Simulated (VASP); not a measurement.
A run of VASP 6.6.1 is set up as follows.

The input INCAR:

```
SYSTEM = AgH12O6F
PREC = Accurate
ENCUT = 520
EDIFF = 1E-6
ISMEAR = -1
SIGMA = 0.02
LREAL = .FALSE.
LASPH = .TRUE.
NELM = 120
ALGO = Normal
ISIF = 2
LWAVE = .FALSE.
LCHARG = .FALSE.
GGA = PE
IVDW = 12
NBANDS = 49
GGA_COMPAT = .FALSE.
```

File KPOINTS:

```
regular mesh
0
G
  1 1 1
  0 0 0
```

The input POSCAR:

```
AgH12O6F
1.0
    6.2692210000      0.0000000000      0.0000000000
    0.0000000000      6.2692210000      0.0000000000
    0.0000000000      0.0000000000      6.2692210000
O H Ag F
6 12 1 1
Direct
    0.5402106578      0.2761108597      0.3257980537
    0.3477944070      0.2420077391      0.7005655089
    0.3491661883      0.8495792380      0.3759318742
    0.9487303127      1.1269821243      0.4208178337
    0.1531131220      0.9252824234      0.8761056597
    0.7744821885      0.7293091119      0.6819826578
    0.6756022798      0.2373979159      0.3780054970
    0.5463198697      0.3361980699      0.1798469060
    0.3974337481      0.1178296315      0.7689631615
    0.4062067680      0.2374936216      0.5524450326
    0.3343318093      0.7318931650      0.4736633148
    0.4570424300      0.8053313163      0.2747231275
    1.0628274231      1.0714409334      0.5091860695
    0.9951156611      1.2168018961      0.3099268633
    0.1584726396      0.8231006691      0.9867573659
    0.0126810014      0.8808271394      0.8438528487
    0.6909311380      0.6332365696      0.7636195948
    0.7114919063      0.7750245206      0.5480744737
    0.0789890801      0.3958705555      0.8364675611
    0.8991866773      0.4680007293      0.0972688632
```

Potentials or basis: VASP PAW PBE potentials, release 64 (O, H, Ag, F).

Command:

```sh
$ cat potpaw_PBE.64/O/POTCAR potpaw_PBE.64/H/POTCAR potpaw_PBE.64/Ag/POTCAR potpaw_PBE.64/F/POTCAR > POTCAR
$ mpirun -np 1 vasp_gam > vasp.out
```

What does it give for the largest force?

2.798 eV/Å.

What does it give for the dispersion energy per atom?

-0.041 eV.

Estimate the pressure.

1.9 GPa.

Stress tensor (GPa, compression positive):
```
 3.56  0.42 -0.35
 0.42  1.31 -1.42
-0.35 -1.42  0.93
```

Caveat: the k points lie up to 1.00 Å⁻¹ apart, too coarse for converged energies, forces and pressures; the atoms stand as in a frame of molecular dynamics.

The PBE+D3(BJ) single point behind this (20 atoms in its input) took 24 s (wall time) on one MPI rank of Intel Xeon 8481C. The host was shared with other jobs.
